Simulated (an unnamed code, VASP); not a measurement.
## Two plane-wave programs on CdI2

The input INCAR:

```
SYSTEM = CdI2
PREC     = Accurate       ! precision mode
ENCUT    = 500            ! plane-wave cutoff, eV
EDIFF    = 1E-6           ! SCF threshold, eV
ISMEAR   = -1             ! smearing method
SIGMA    = 0.02           ! smearing width, eV
LREAL    = .False.        ! projectors in reciprocal space
LASPH    = .True.         ! aspherical terms in the spheres
NELM     = 120            ! most SCF steps
ALGO     = Normal         ! electronic algorithm
ISIF     = 2              ! what is computed and relaxed
LWAVE    = .False.        ! write WAVECAR
LCHARG   = .False.        ! write CHGCAR
GGA      = PE             ! functional
NBANDS   = 20             ! bands
GGA_COMPAT= .False.
```

Contents of KPOINTS:

```
Automatic mesh
0
Gamma
  12 12 4
  0 0 0
```

File POSCAR:

```
CdI2
1.0
    4.2257736834      0.0000000000      0.0000000000
   -2.1128868417      3.6780174477      0.0000000000
    0.0000000000      0.0000000000      6.8950251662
Cd I
1 2
Direct
    0.0000000000      0.0000000000      0.0000000000
    0.3333331107      0.6666662213      0.2499692745
    0.6666668893      0.3333337787      0.7500307255
```

Input for the unnamed code:

```yaml
crystal:
  lattice:
    - [4.2257736834, 0.0, 0.0]
    - [-2.1128868417, 3.6780174477, 0.0]
    - [0.0, 0.0, 6.8950251662]
  atoms:
    - { symbol: Cd, position: [0.0, 0.0, 0.0] }
    - { symbol: I, position: [0.3333331107, 0.6666662213, 0.2499692745] }
    - { symbol: I, position: [0.6666668893, 0.3333337787, 0.7500307255] }
kpoints:
  mp_grid: { grid: [12, 12, 4] }
  band_path:
    path:
      - [0.0, 0.0, 0.0]
      - [0.5, 0.0, 0.0]
      - [0.3333333333, 0.3333333333, 0.0]
      - [0.0, 0.0, 0.5]
      - [0.5, 0.0, 0.5]
      - [0.3333333333, 0.3333333333, 0.5]
      - [0.0, -0.119792, 0.213542]
      - [0.455729, 0.0, -0.359375]
    npoints: 1
hamiltonian:
  xc: pbe
scf:
  occupations: { method: fermi_dirac, width: 0.02 }
  n_extra_bands: 4
output:
  forces: true
  stress: true
  eigenvalues: true
```

Change from the starting cell: uniaxial_x strain -0.5%.

Alike in both runs: task single point; functional PBE; k mesh 12 × 12 × 4; occupations fermi-dirac, width 0.02 eV; no spin polarisation.

|  | VASP | unnamed code |
| --- | --- | --- |
| version | VASP 6.6.1 | unnamed code |
| potentials or method | VASP PAW PBE potentials, release 64 (Cd, I) | plane waves, PAW |
| plane-wave cutoff (eV) | 500 | 420 |
| valence electrons in the cell | 26 | 54 |

|  | VASP | unnamed code | unnamed code less VASP |
| --- | --- | --- | --- |
| gap on the k mesh at the Fermi level (eV) | 2.33 | 2.33 | +0.007 |
| pressure (GPa) | 1.8 | 1.7 | -0.11 |
| traceless stress, the component that is largest in VASP (GPa) | 0.13 | 0.13 | -0.003 |
| rms of the force components (eV/Å) | 0.043 | 0.033 | -0.0101 |

Atom by atom the forces differ by 0.010 eV/Å (rms over components). VASP's potentials hold 26 valence electrons a cell and the unnamed code's 54, so a difference there can come from the potentials and not from the codes.

Neither program's run includes spin-orbit coupling.

How long it took:

|  | unnamed code | VASP |
| --- | --- | --- |
| wall time | 14 s | not given |
| run on | 2 threads | 1 core |
| processor | Intel Xeon Platinum 8259CL (Skylake/Cascade Lake) | Intel Xeon Platinum 8488C (Sapphire Rapids) |
| launch command | `dft run input.yaml --threads 2 --pin off --max-ram 2211MiB --backend cpu --events-out ev --progress --plain --runs-dir out` | `mpirun -np 1 vasp_std > vasp.out` |

Each time is that of a single run on a shared host, so it is rough. A run may also have computed things that aren't shown. The unnamed code was a development build. These times show the scale of the cost.
